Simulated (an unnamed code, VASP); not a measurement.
LiH in VASP and in the unnamed code

```
Li H
1.0
     2.46092    0.00000    0.00000
     0.00000    2.46092    0.00000
     0.00000    0.00000    3.31245
Li H
1 1
Cartesian
  1.2305 1.2305 1.6562
  0.0000 0.0000 0.0000
```

Change from the starting cell: species swapped into the NbIr type (P4/mmm, No. 123).

Alike in both runs: task relaxation of cell and atoms; functional PBE; k mesh 8 × 8 × 6; occupations gaussian, width 0.1 eV; no spin polarisation.

|  | VASP | unnamed code |
| --- | --- | --- |
| version | VASP 6.6.1 | unnamed code |
| potentials or method | VASP PAW PBE potentials, release 64 (Li_sv, H), cutoff 600 eV | scalar-relativistic, plane waves, PAW |
| valence electrons in the cell | 4 | 4 |

The unnamed code gave:

* gap on the k mesh at the Fermi level, each at its own relaxed structure (eV): 0.69
* relaxed volume (Å³/atom): 7.91
* relaxed cell length with the largest relative difference (Å): 2.509

Problem. What did VASP give for the same quantities?

Solution. gap on the k mesh at the Fermi level, each at its own relaxed structure (eV): 0.71; relaxed volume (Å³/atom): 7.96; relaxed cell length with the largest relative difference (Å): 2.518.

Noted on VASP's run: the cutoff is short for stress, so the pressure is rough; the volume moved by over 15 %.

Cost of the runs:

|  | VASP | unnamed code |
| --- | --- | --- |
| wall time | not given | 3 s |
| run on | 1 core | 1 thread |
| processor | Intel Xeon 6975P-C (Granite Rapids) | Intel Xeon 6975P-C (Granite Rapids) |
| launch command | `mpirun -np 1 vasp_std > vasp.out` | `dft run input.yaml --threads 1 --pin off --max-ram 2048MiB --backend cpu --events-out ev --progress --plain --runs-dir out` |

Each run was timed once on a shared host, so it is rough. The unnamed code's time covers its whole relaxation, of 8 steps. The unnamed code was a development build.
